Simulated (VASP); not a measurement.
# Ta3BiO3 (Pm-3m) in VASP: notebook

Ta3BiO3 is run at these levels: PBE; tasks: single point.

Program: VASP 6.6.1. These are calculated values, not measurements. Logs are shortened: lines on timing, memory, paths and dates and some standing lists are left out, and cuts for length are marked.

### 1 The cell of the first run

It takes space group Pm-3m (No. 221, cubic). Conventional cell: a = 5.018 Å, b = 5.018 Å, c = 5.018 Å, α = 90.00°, β = 90.00°, γ = 90.00°. Within 3.3 Å of Ta (site symmetry 4/mmm) lie 2 Bi at 2.51 Å and 4 O at 2.51 Å. Bi (site symmetry m-3m) has 6 Ta at 2.51 Å within 3.3 Å. O (site symmetry 4/mmm) has 4 Ta at 2.51 Å within 3.3 Å.

The cell was generated, and may not be a known phase.

### 2 Single point, PBE

Contents of INCAR:

```
SYSTEM = Ta3BiO3
ALGO = Normal
EDIFF = 1E-6
ENCUT = 600
GGA = PE
GGA_COMPAT = .FALSE.
ISIF = 2
ISMEAR = 0
LASPH = .TRUE.
LCHARG = .FALSE.
LREAL = .FALSE.
LWAVE = .FALSE.
NBANDS = 42
NELM = 120
PREC = Accurate
SIGMA = 0.15
```

Contents of KPOINTS:

```
k-points
0
G
  3 3 3
  0 0 0
```

Contents of POSCAR:

```
Ta3BiO3
1.0
    5.0179538212      0.0000000000      0.0000000000
    0.0000000000      5.0179538212      0.0000000000
    0.0000000000      0.0000000000      5.0179538212
Ta Bi O
3 1 3
Direct
    0.5000000000      0.0000000000      0.0000000000
    0.0000000000      0.5000000000      0.0000000000
    0.0000000000      0.0000000000      0.5000000000
    0.0000000000      0.0000000000      0.0000000000
    0.0000000000      0.5000000000      0.5000000000
    0.5000000000      0.0000000000      0.5000000000
    0.5000000000      0.5000000000      0.0000000000
```

Potentials or basis: VASP PAW PBE potentials, release 64 (Ta_pv, Bi_d, O).

Started as:

```sh
cat potpaw_PBE.64/Ta_pv/POTCAR potpaw_PBE.64/Bi_d/POTCAR potpaw_PBE.64/O/POTCAR > POTCAR
mpirun -np 1 vasp_std > vasp.out
```

OUTCAR:

```text
SYSTEM = Ta3BiO3
   EDIFF = 1E-6
   ENCUT = 600
   GGA = PE
   ISIF = 2
   ISMEAR = 0
   LASPH = .TRUE.
   LREAL = .FALSE.
   NELM = 120
   PREC = Accurate

 ion  position               nearest neighbor table
   1  0.500  0.000  0.000-   4 2.51   6 2.51   7 2.51   6 2.51   7 2.51   4 2.51   3 3.55   2 3.55
                             2 3.55   2 3.55   3 3.55   3 3.55   3 3.55   2 3.55
   2  0.000  0.500  0.000-   4 2.51   5 2.51   7 2.51   5 2.51   4 2.51   7 2.51   3 3.55   1 3.55
                             3 3.55   1 3.55   3 3.55   1 3.55   3 3.55   1 3.55
   3  0.000  0.000  0.500-   4 2.51   5 2.51   6 2.51   4 2.51   5 2.51   6 2.51   2 3.55   2 3.55
                             2 3.55   1 3.55   2 3.55   1 3.55   1 3.55   1 3.55
   4  0.000  0.000  0.000-   1 2.51   2 2.51   3 2.51   3 2.51   2 2.51   1 2.51
   5  0.000  0.500  0.500-   2 2.51   3 2.51   2 2.51   3 2.51
   6  0.500  0.000  0.500-   1 2.51   3 2.51   1 2.51   3 2.51
   7  0.500  0.500  0.000-   1 2.51   2 2.51   1 2.51   2 2.51

  LATTYP: Found a simple cubic cell.
 ALAT       =     5.0179538212

  Lattice vectors:

 A1 = (   5.0179538212,   0.0000000000,   0.0000000000)
 A2 = (   0.0000000000,   5.0179538212,   0.0000000000)
 A3 = (   0.0000000000,   0.0000000000,   5.0179538212)

Analysis of symmetry for initial positions (statically):
=====================================================================
 Subroutine PRICEL returns:
 Original cell was already a primitive cell.

 Routine SETGRP: Setting up the symmetry group for a
 simple cubic supercell.

 Subroutine GETGRP returns: Found 48 space group operations
 (whereof 48 operations were pure point group operations)
 out of a pool of 48 trial point group operations.

The static configuration has the point symmetry O_h .

Analysis of symmetry for dynamics (positions and initial velocities):
=====================================================================
 Subroutine PRICEL returns:
 Original cell was already a primitive cell.

 Routine SETGRP: Setting up the symmetry group for a
 simple cubic supercell.

 Subroutine GETGRP returns: Found 48 space group operations
 (whereof 48 operations were pure point group operations)
 out of a pool of 48 trial point group operations.

The dynamic configuration has the point symmetry O_h .

 Subroutine INISYM returns: Found 48 space group operations
 (whereof 48 operations are pure point group operations),
 and found     1 'primitive' translations
[... 86 lines left out ...]
   EDIFFG = 0.1E-04   stopping-criterion for IOM
   NSW    =      0    number of steps for IOM
   IBRION =     -1    ionic relax: 0-MD 1-quasi-New 2-CG
   NFREE  =      0    steps in history (QN), initial steepest desc. (CG)
   ISIF   =      2    stress and relaxation
   ISYM   =      2    0-nonsym 1-usesym 2-fastsym
   POTIM  = 0.5000    time-step for ionic-motion
   TEBEG  =    0.0;   TEEND  =   0.0 temperature during run
   PSTRESS=    0.0 pullay stress
   NELECT =      66.0000    total number of electrons
   NUPDOWN=      -1.0000    fix difference up-down
   EMIN   =  10.00;   EMAX   =-10.00  energy-range for DOS
   EFERMI =   0.00;   METHOD = LEGACY
   ISMEAR =     0;   SIGMA  =   0.15  broadening in eV -4-tet -1-fermi 0-gaus
   EFERMI_NEDOS =   21; number of points for ismear=-14 and -15
   IALGO  =     38    algorithm
   IMIX   =      4    mixing-type and parameters
     AMIX     =   0.40;   BMIX     =  1.00
     AMIX_MAG =   1.60;   BMIX_MAG =  1.00
  volume/ion in A,a.u.               =      18.05       121.81
  Fermi-wavevector in a.u.,A,eV,Ry     =   1.318447  2.491504 23.651056  1.738304
  Thomas-Fermi vector in A             =   2.448417
   LORBIT       =      0    0 simple, 1 ext, 2 COOP (PROOUT), +10 PAW based schemes
   GGA     = PE    functional components
   LHFCALC =     F    Hartree Fock is set to
   AEXX    =    0.0000 exact exchange contribution
   IVDW    =     0    specifies the selected vdW correction
   LEPSILON=     F    determine dielectric tensor
   LRPA    =     F    only Hartree local field effects (RPA)
 non-spin polarized calculation
 Gauss-broadening in eV      SIGMA  =   0.15
  energy-cutoff  :      600.00
  volume of cell :      126.35
 maximum number of plane-waves:      4220
   NGX = 21   NGY = 21   NGZ = 21

 number of electron      66.0000005 magnetization

 Free energy of the ion-electron system (eV)
  ---------------------------------------------------
  ext. energy  EPLUGINS =         0.00000000
  ---------------------------------------------------
  free energy    TOTEN  =       -50.16128031 eV

  energy without entropy =      -50.12302033  energy(sigma->0) =      -50.14215032

 E-fermi :   5.1790     XC(G=0): -10.5881

 val. band max:        5.0750701304   @ k =   0.3333   0.0000   0.0000
 cond. band min:       5.2988369576   @ k =   0.3333   0.3333   0.3333
 fundamental gap:      0.2237668273
 Fermi energy:         5.1789962422

 k-point     1 :       0.0000    0.0000    0.0000
  band No.  band energies     occupation
      1     -31.0901      2.00000
      2     -31.0901      2.00000
      3     -31.0901      2.00000
      4     -31.0099      2.00000
      5     -31.0099      2.00000
      6     -31.0099      2.00000
[... 169 lines left out ...]
     41       7.4794      0.00000
     42       7.4803      0.00000

------------------------ aborting loop because EDIFF is reached ----------------------------------------

  FORCE on cell =-STRESS in cart. coord.  units (eV):
  Direction    XX          YY          ZZ          XY          YZ          ZX
  --------------------------------------------------------------------------------------
  -------------------------------------------------------------------------------------
  Total        0.0856887      0.0856887      0.0856887      0.0000000      0.0000000     -0.0000000
  in kB        1.0865611      1.0865611      1.0865611      0.0000000      0.0000000     -0.0000000
  external PRESSURE =       1.0865611 kB  Pullay stress =       0.0000000 kB

 VOLUME and BASIS-vectors are now :
 -----------------------------------------------------------------------------
  energy-cutoff  :      600.00
  volume of cell :      126.35
      direct lattice vectors                 reciprocal lattice vectors
     5.017953821  0.000000000  0.000000000     0.199284417  0.000000000  0.000000000
     0.000000000  5.017953821  0.000000000     0.000000000  0.199284417  0.000000000
     0.000000000  0.000000000  5.017953821     0.000000000  0.000000000  0.199284417

 POSITION                                       TOTAL-FORCE (eV/Angst)
 -----------------------------------------------------------------------------------
      2.50898      0.00000      0.00000         0.000000      0.000000      0.000000
      0.00000      2.50898      0.00000         0.000000      0.000000      0.000000
      0.00000      0.00000      2.50898         0.000000      0.000000      0.000000
      0.00000      0.00000      0.00000         0.000000      0.000000      0.000000
      0.00000      2.50898      2.50898         0.000000      0.000000      0.000000
      2.50898      0.00000      2.50898         0.000000      0.000000      0.000000
      2.50898      2.50898      0.00000         0.000000      0.000000      0.000000
 -----------------------------------------------------------------------------------
    total drift:                                0.000000      0.000000     -0.000000

  FREE ENERGIE OF THE ION-ELECTRON SYSTEM (eV)
  ---------------------------------------------------
  free  energy   TOTEN  =       -50.1612803130 eV

  energy  without entropy=      -50.1230203259  energy(sigma->0) =      -50.14215032
```

OSZICAR:

```text
N       E                     dE             d eps       ncg     rms          rms(c)
DAV:   1     0.795533178198E+03    0.79553E+03   -0.37695E+04   336   0.187E+03
DAV:   2     0.280864594732E+02   -0.76745E+03   -0.73643E+03   368   0.522E+02
DAV:   3    -0.553071213424E+02   -0.83394E+02   -0.80732E+02   424   0.166E+02
DAV:   4    -0.593538681677E+02   -0.40467E+01   -0.39738E+01   416   0.353E+01
DAV:   5    -0.595659599320E+02   -0.21209E+00   -0.21058E+00   504   0.718E+00    0.247E+01
DAV:   6    -0.519378179521E+02    0.76281E+01   -0.62386E+01   398   0.336E+01    0.136E+01
DAV:   7    -0.503416769487E+02    0.15961E+01   -0.84041E+00   416   0.143E+01    0.656E+00
DAV:   8    -0.501609367804E+02    0.18074E+00   -0.14147E+00   400   0.671E+00    0.833E-01
DAV:   9    -0.501598720225E+02    0.10648E-02   -0.86351E-02   440   0.179E+00    0.666E-01
DAV:  10    -0.501613007877E+02   -0.14288E-02   -0.89757E-03   464   0.644E-01    0.158E-01
DAV:  11    -0.501612503252E+02    0.50463E-04   -0.90585E-04   448   0.246E-01    0.557E-02
DAV:  12    -0.501612825755E+02   -0.32250E-04   -0.84510E-05   440   0.530E-02    0.119E-02
DAV:  13    -0.501612811540E+02    0.14214E-05   -0.22490E-05   464   0.310E-02    0.846E-03
DAV:  14    -0.501612803130E+02    0.84104E-06   -0.46396E-06   368   0.109E-02
   1 F= -.50161280E+02 E0= -.50142150E+02  d E =-.382600E-01
```

stdout:

```text
POSCAR found type information on POSCAR TaBiO
 POSCAR found :  3 types and       7 ions
 scaLAPACK will be used
 LDA part: xc-table for (Slater+PW92), standard interpolation
 POSCAR, INCAR and KPOINTS ok, starting setup
 FFT: planning ... GRIDC
 FFT: planning ... GRID_SOFT
 FFT: planning ... GRID
 WAVECAR not read
 entering main loop
```

It took 50 s on 1 thread of Intel Xeon (Emerald Rapids), shared host; peak memory 0.25 GiB.

Results:

- Free energy: -50.1613 eV
- Pressure: 0.1 GPa
- Band gap on the k mesh: zero (bands 33 and 34 overlap by 0.54 eV)

Levels at points of the mesh, in eV from the Fermi level:
| k point | band 29 | band 30 | band 31 | band 32 | band 33 | band 34 | band 35 | band 36 | band 37 | band 38 |
| --- | --- | --- | --- | --- | --- | --- | --- | --- | --- | --- |
| (0.00, 0.00, 0.00) | -2.66 | -2.66 | -1.48 | -1.48 | -1.48 | -0.43 | 0.14 | 0.14 | 0.20 | 0.20 |

Caveat: the k points lie up to 0.42 Å⁻¹ apart, too coarse for converged energies and pressures of a metal; spin-orbit coupling is left out, which moves the levels of the heavy elements.

### 3 Single point, PBE

This run uses another cell than the first one, of 14.07 Å³/atom.

Contents of INCAR:

```
  PREC = Accurate
  ENCUT = 600
  EDIFF = 1E-6
  ISMEAR = 0
  SIGMA = 0.15
  LREAL = False
  LASPH = True
  NELM = 120
  ALGO = Normal
  ISIF = 2
  LWAVE = False
  LCHARG = False
  GGA = PE
  NBANDS = 42
  GGA_COMPAT = False
```

Contents of KPOINTS:

```
Automatic mesh
0
Gamma
  3 3 3
```

Contents of POSCAR:

```
Ta3BiO3
1.0
    4.6184151858      0.0000000000      0.0000000000
    0.0000000000      4.6184151858      0.0000000000
    0.0000000000      0.0000000000      4.6184151858
Ta Bi O
3 1 3
Direct
    0.5000000000      0.0000000000      0.5000000000
    0.5000000000      0.5000000000      0.0000000000
    0.0000000000      0.5000000000      0.5000000000
    0.0000000000      0.0000000000      0.0000000000
    0.5000000000      0.0000000000      0.0000000000
    0.0000000000      0.5000000000      0.0000000000
    0.0000000000      0.0000000000      0.5000000000
```

Potentials or basis: VASP PAW PBE potentials, release 64 (Ta_pv, Bi_d, O).

Started as:

```sh
cat potpaw_PBE.64/Ta_pv/POTCAR potpaw_PBE.64/Bi_d/POTCAR potpaw_PBE.64/O/POTCAR > POTCAR
mpirun -np 1 vasp_std > vasp.out
```

OUTCAR:

```text
PREC = Accurate
   ENCUT = 600
   EDIFF = 1E-6
   ISMEAR = 0
   LREAL = False
   LASPH = True
   NELM = 120
   ISIF = 2
   GGA = PE

 ion  position               nearest neighbor table
   1  0.500  0.000  0.500-   5 2.31   7 2.31   5 2.31   7 2.31   3 3.27   2 3.27   4 3.27   4 3.27
                             2 3.27   3 3.27   2 3.27   3 3.27   4 3.27   2 3.27   4 3.27   3 3.27
   2  0.500  0.500  0.000-   5 2.31   6 2.31   5 2.31   6 2.31   3 3.27   1 3.27   3 3.27   1 3.27
                             4 3.27   4 3.27   1 3.27   3 3.27   4 3.27   1 3.27   3 3.27   4 3.27
   3  0.000  0.500  0.500-   6 2.31   7 2.31   6 2.31   7 2.31   2 3.27   2 3.27   4 3.27   4 3.27
                             1 3.27   4 3.27   1 3.27   4 3.27   1 3.27   2 3.27   2 3.27   1 3.27
   4  0.000  0.000  0.000-   5 2.31   6 2.31   7 2.31   7 2.31   6 2.31   5 2.31   1 3.27   3 3.27
                             1 3.27   2 3.27   3 3.27   2 3.27   3 3.27   1 3.27   2 3.27   3 3.27
   5  0.500  0.000  0.000-   1 2.31   2 2.31   4 2.31   1 2.31   2 2.31   4 2.31
   6  0.000  0.500  0.000-   2 2.31   3 2.31   4 2.31   3 2.31   4 2.31   2 2.31
   7  0.000  0.000  0.500-   1 2.31   3 2.31   4 2.31   4 2.31   3 2.31   1 2.31

  LATTYP: Found a simple cubic cell.
 ALAT       =     4.6184151858

  Lattice vectors:

[... 178 lines left out ...]
      2     -27.4349      2.00000
      3     -27.4349      2.00000
      4     -27.3522      2.00000
      5     -27.3522      2.00000
      6     -27.3522      2.00000
[... 169 lines left out ...]
     41      11.5941      0.00000
     42      11.5948      0.00000

------------------------ aborting loop because EDIFF is reached ----------------------------------------

  FORCE on cell =-STRESS in cart. coord.  units (eV):
  Direction    XX          YY          ZZ          XY          YZ          ZX
  --------------------------------------------------------------------------------------
  -------------------------------------------------------------------------------------
  Total       -0.0343219     -0.0343219     -0.0343219     -0.0000000     -0.0000000      0.0000000
  in kB       -0.5582166     -0.5582166     -0.5582166     -0.0000000     -0.0000000      0.0000000
  external PRESSURE =      -0.5582166 kB  Pullay stress =       0.0000000 kB

 VOLUME and BASIS-vectors are now :
 -----------------------------------------------------------------------------
  energy-cutoff  :      600.00
  volume of cell :       98.51
      direct lattice vectors                 reciprocal lattice vectors
     4.618415186  0.000000000  0.000000000     0.216524492  0.000000000  0.000000000
     0.000000000  4.618415186  0.000000000     0.000000000  0.216524492  0.000000000
     0.000000000  0.000000000  4.618415186     0.000000000  0.000000000  0.216524492

 POSITION                                       TOTAL-FORCE (eV/Angst)
 -----------------------------------------------------------------------------------
      2.30921      0.00000      2.30921         0.000000      0.000000      0.000000
      2.30921      2.30921      0.00000         0.000000      0.000000      0.000000
      0.00000      2.30921      2.30921         0.000000      0.000000      0.000000
      0.00000      0.00000      0.00000         0.000000      0.000000      0.000000
      2.30921      0.00000      0.00000         0.000000      0.000000      0.000000
      0.00000      2.30921      0.00000         0.000000      0.000000      0.000000
      0.00000      0.00000      2.30921         0.000000      0.000000      0.000000
 -----------------------------------------------------------------------------------
    total drift:                                0.000000      0.000000     -0.000000

  FREE ENERGIE OF THE ION-ELECTRON SYSTEM (eV)
  ---------------------------------------------------
  free  energy   TOTEN  =       -56.8843957975 eV

  energy  without entropy=      -56.8142382881  energy(sigma->0) =      -56.84931704
```

stdout:

```text
POSCAR found type information on POSCAR TaBiO
 POSCAR found :  3 types and       7 ions
 scaLAPACK will be used
 LDA part: xc-table for (Slater+PW92), standard interpolation
 POSCAR, INCAR and KPOINTS ok, starting setup
 FFT: planning ... GRIDC
 FFT: planning ... GRID_SOFT
 FFT: planning ... GRID
 WAVECAR not read
 entering main loop
```

It took 34 s on 1 thread of Intel Xeon 8481C, shared host; peak memory 0.25 GiB.

Results:

```
Free energy            : -56.8844 eV
Pressure               : -0.1 GPa
Band gap on the k mesh : zero (bands 33 and 34 overlap by 0.14 eV)
```

Caveat: the k points lie up to 0.45 Å⁻¹ apart; spin-orbit coupling is left out, which moves the levels of the heavy elements.

The gap in the log of VASP goes by the Fermi energy; the results here count the filled bands.